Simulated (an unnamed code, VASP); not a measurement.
CuAu: VASP beside the unnamed code

```
Cu Au
1.0
     2.80000    0.00000    0.00000
     0.00000    2.80000    0.00000
     0.00000    0.00000    3.67000
Cu Au
1 1
Direct
  0.50000 0.50000 0.50000
  0.89286 0.00000 0.91826
```

Alike in both runs: task single point; functional PBEsol; k mesh 18 × 18 × 14; occupations gaussian, width 0.15 eV; no spin polarisation.

```csv
,VASP,unnamed code
version,VASP 6.6.1,unnamed code
potentials or method,"VASP PAW PBE potentials, release 64 (Cu, Au)","scalar-relativistic, plane waves, PAW"
plane-wave cutoff (eV),600,420
valence electrons in the cell,22,38
```

The unnamed code gave:

| Property | Result |
| --- | --- |
| gap on the k mesh at the Fermi level (eV) | none |
| pressure (GPa) | 11.5 |
| traceless stress, the component that is largest in VASP (GPa) | 11.43 |
| rms of the force components (eV/Å) | 1.909 |

**Question.** What did VASP give for the same quantities?

**Answer.** gap on the k mesh at the Fermi level (eV): none; pressure (GPa): 11.6; traceless stress, the component that is largest in VASP (GPa): 11.48; rms of the force components (eV/Å): 1.915.

VASP's potentials were made for PBE, not for PBEsol. Atom by atom the forces differ by 0.006 eV/Å (rms over components). A gap of «none» marks a metal or a gap that the smearing closes. VASP's potentials hold 22 valence electrons a cell and the unnamed code's 38, so a difference there can come from the potentials and not from the codes.

Neither program's run includes spin-orbit coupling.

Time and hardware:

- unnamed code: 75 s of wall time on 1 thread of an Arm Neoverse V1, started by `dft run input.yaml --threads 1 --pin off --max-ram 2560MiB --backend cpu --events-out ev --progress --plain --runs-dir out`.

Each run was timed once on a shared host, so it is rough. A time includes anything else that the run computed. The unnamed code was a development build. These times show the scale of the cost.
